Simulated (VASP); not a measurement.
Set up this calculation in VASP 6.6.1, as the native input.

| Quantity | Value |
| --- | --- |
| Task | single point |
| Functional | r2SCAN |
| Potentials or basis | VASP PAW PBE potentials, release 64 (N, Ga_d, Sb) |
| Cutoff | 660 eV |
| k mesh | 6 × 6 × 2 |
| Occupations | fermi-dirac, width 0.02 eV |
| Spin | no spin polarisation |
| Dipole correction | no |
| Further INCAR settings | ALGO = Normal; EDIFF = 1e-06; NBANDS = 46 |

The system is Ga4Sb3N.

```
N Ga Sb
1.0
     4.05766    0.00000    0.00000
     0.00000    4.05766    0.00000
     0.00000    0.00000   11.44722
N Ga Sb
1 4 3
Direct
  0.00000 0.00000 0.00000
  0.00000 0.50000 0.92623
  0.50000 0.00000 0.64239
  0.00000 0.50000 0.35761
  0.50000 0.00000 0.07377
  0.50000 0.50000 0.78194
  0.00000 0.00000 0.50000
  0.50000 0.50000 0.21806
```

The input as run:

POSCAR

```
Ga4Sb3N
1.0
    4.0576646380      0.0000000000      0.0000000000
    0.0000000000      4.0576646380      0.0000000000
    0.0000000000      0.0000000000     11.4472240495
N Ga Sb
1 4 3
Direct
    0.0000000000      0.0000000000      0.0000000000
    0.0000000000      0.5000000000      0.9262272264
    0.5000000000      0.0000000000      0.6423941257
    0.0000000000      0.5000000000      0.3576058743
    0.5000000000      0.0000000000      0.0737727736
    0.5000000000      0.5000000000      0.7819382097
    0.0000000000      0.0000000000      0.5000000000
    0.5000000000      0.5000000000      0.2180617903
```

INCAR.step1

```
SYSTEM = Ga4Sb3N
ALGO     = Normal         ! electronic algorithm
EDIFF    = 1E-5           ! SCF threshold, eV
ENCUT    = 660            ! plane-wave cutoff, eV
GGA      = PE             ! functional
GGA_COMPAT= .FALSE.      
ISMEAR   = -1             ! smearing method
LASPH    = .TRUE.         ! aspherical terms in the spheres
LCHARG   = .FALSE.        ! write CHGCAR
LREAL    = .FALSE.        ! projectors in reciprocal space
LWAVE    = .TRUE.         ! write WAVECAR
NBANDS   = 46             ! bands
NELM     = 120            ! most SCF steps
PREC     = Accurate       ! precision mode
SIGMA    = 0.02           ! smearing width, eV
```

INCAR.step2

```
SYSTEM = Ga4Sb3N
ALGO     = Normal         ! electronic algorithm
EDIFF    = 1E-6           ! SCF threshold, eV
ENCUT    = 660            ! plane-wave cutoff, eV
GGA_COMPAT= .FALSE.      
ISIF     = 2              ! what is computed and relaxed
ISMEAR   = -1             ! smearing method
ISTART   = 1            
LASPH    = .TRUE.         ! aspherical terms in the spheres
LCHARG   = .FALSE.        ! write CHGCAR
LMIXTAU  = .TRUE.       
LREAL    = .FALSE.        ! projectors in reciprocal space
LWAVE    = .FALSE.        ! write WAVECAR
METAGGA  = R2SCAN         ! meta-GGA
NBANDS   = 46             ! bands
NELM     = 120            ! most SCF steps
PREC     = Accurate       ! precision mode
SIGMA    = 0.02           ! smearing width, eV
```

KPOINTS

```
k-points
0
G
  6 6 2
  0 0 0
```

Potentials or basis: VASP PAW PBE potentials, release 64 (N, Ga_d, Sb).

Run with:

```bash
$ cat potpaw_PBE.64/N/POTCAR potpaw_PBE.64/Ga_d/POTCAR potpaw_PBE.64/Sb/POTCAR > POTCAR
$ cp INCAR.step1 INCAR
$ mpirun -np 1 vasp_std > vasp.out
$ cp INCAR.step2 INCAR
$ mpirun -np 1 vasp_std > vasp.out
```

Results of the run:

```yaml
Pressure: 0.1 GPa
Band_gap_on_the_k_mesh: zero (bands 36 and 37 overlap by 0.65 eV)
```

Caveat: semilocal functionals underestimate gaps, and a narrow one can read as zero; the PAW data sets were made with another functional, which shifts forces and pressure a little; spin-orbit coupling is left out, which moves the levels of the heavy elements.

Run time: 19 min on 1 thread of Oxide Virtual Turin-like Processor, on a shared host, peak memory 0.46 GiB.
